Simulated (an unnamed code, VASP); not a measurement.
**One calculation of Al2Ru, two programs**

Contents of POSCAR:

```
Al2Ru
1.0
   -1.5604216200      1.5604216200      4.2218055900
    1.5604216200     -1.5604216200      4.2218055900
    1.5604216200      1.5604216200     -4.2218055900
Al Ru
2 1
Direct
    0.6592021900      0.6592021900      0.0000000000
    0.3407978100      0.3407978100      0.0000000000
    0.0000000000      0.0000000000      0.0000000000
```

The input INCAR.step1:

```
SYSTEM = Al2Ru
  PREC = Accurate
  ENCUT = 520
  ISMEAR = 0
  SIGMA = 0.1
  LREAL = .False.
  LASPH = .True.
  NELM = 80
  NBANDS = 17
  GGA = PE
  ALGO = Normal
  EDIFF = 1E-4
  LWAVE = .True.
  LCHARG = .False.
```

File INCAR.step2:

```
SYSTEM = Al2Ru
  PREC = Accurate
  ENCUT = 520
  EDIFF = 1E-6
  ISMEAR = 0
  SIGMA = 0.1
  LREAL = .False.
  LASPH = .True.
  NELM = 80
  ALGO = Normal
  ISIF = 2
  LWAVE = .False.
  LCHARG = .False.
  METAGGA = R2SCAN
  LMIXTAU = .True.
  NBANDS = 17
  ISTART = 1
```

File KPOINTS:

```
Automatic mesh
0
Gamma
  20 20 20
  0 0 0
```

Input for the unnamed code:

```yaml
crystal:
  lattice:
    - [-1.56042162, 1.56042162, 4.22180559]
    - [1.56042162, -1.56042162, 4.22180559]
    - [1.56042162, 1.56042162, -4.22180559]
  atoms:
    - { symbol: Al, position: [0.65920219, 0.65920219, 0.0] }
    - { symbol: Al, position: [0.34079781, 0.34079781, 0.0] }
    - { symbol: Ru, position: [0.0, 0.0, 0.0] }
basis:
  ecutwfc: 500
kpoints:
  mp_grid: { grid: [20, 20, 20] }
hamiltonian:
  xc: r2scan
scf:
  occupations: { method: gaussian, width: 0.1 }
output:
  forces: true
  stress: true
  eigenvalues: true
```

Alike in both runs: task single point; functional r2SCAN; k mesh 20 × 20 × 20; occupations gaussian, width 0.1 eV; no spin polarisation.

|  | VASP | unnamed code |
| --- | --- | --- |
| version | VASP 6.6.1 | unnamed code |
| potentials or method | VASP PAW PBE potentials, release 64 (Al, Ru_pv) | scalar-relativistic, plane waves, PAW |
| plane-wave cutoff (eV) | 520 | 500 |
| valence electrons in the cell | 20 | 22 |

The unnamed code gave:

| Property | Result |
| --- | --- |
| gap on the k mesh at the Fermi level (eV) | none |
| pressure (GPa) | 0.1 |
| traceless stress, the component that is largest in VASP (GPa) | -0.08 |
| rms of the force components (eV/Å) | 0.009 |

**Question.** Which values does VASP return?

**Answer.** gap on the k mesh at the Fermi level (eV): none; pressure (GPa): 0.0; traceless stress, the component that is largest in VASP (GPa): -0.15; rms of the force components (eV/Å): 0.002.

VASP's potentials were made for PBE, not for r2SCAN. Atom by atom the forces differ by 0.006 eV/Å (rms over components). A gap of «none» marks a metal or a gap that the smearing closes. VASP's potentials hold 20 valence electrons a cell and the unnamed code's 22, so a difference there can come from the potentials and not from the codes.

How long it took:

- unnamed code: 14 s of wall time on 1 thread of an AMD EPYC 9R45 (Zen 5), started by `dft run input.yaml --threads 1 --pin off --max-ram 2560MiB --backend cpu --events-out ev --progress --plain --runs-dir out`.

Each time is that of a single run on a shared host, so it is rough. A time includes anything else that the run computed. The unnamed code was a development build.
